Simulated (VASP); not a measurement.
**GaN: single point with PBE+D3(BJ)**

System: GaN, a slab with vacuum.

```
Ga N
1.0
     3.20657    0.00000    0.00000
    -1.60329    2.77697    0.00000
     0.00000    0.00000   28.00000
Ga N
1 1
Direct
  0.33333 0.66667 0.50000
  0.66667 0.33333 0.50000
```

```
Program                : VASP 6.6.1
Task                   : single point
Functional             : PBE
Dispersion             : D3(BJ)
Potentials or basis    : VASP PAW PBE potentials, release 64 (Ga_d, N)
Cutoff                 : 520 eV
k mesh                 : 12 × 12 × 1
Occupations            : gaussian, width 0.02 eV
Spin                   : no spin polarisation
Dipole correction      : yes
Further INCAR settings : ALGO = Normal; EDIFF = 1e-06; NBANDS = 16; NELMDL = -8
```

The band gap on the k mesh is 2.19 eV (least direct gap 2.48 eV). The dispersion energy per atom is -0.089 eV.

Levels at points of the mesh, in eV from the valence-band top:
```
           k point  band 6  band 7  band 8  band 9  band 10  band 11  band 12  band 13
(0.00, 0.00, 0.00)  -12.44   -2.59   -0.30   -0.30     2.19     4.77     5.12     5.40
(0.50, 0.00, 0.00)  -11.27   -6.09   -2.09   -0.34     4.76     5.26     8.27     9.25
```

Run time: 99 s on 1 thread of Intel(R) Xeon(R) Platinum 8488C (Sapphire Rapids), with other jobs on the host, peak memory 0.35 GiB.
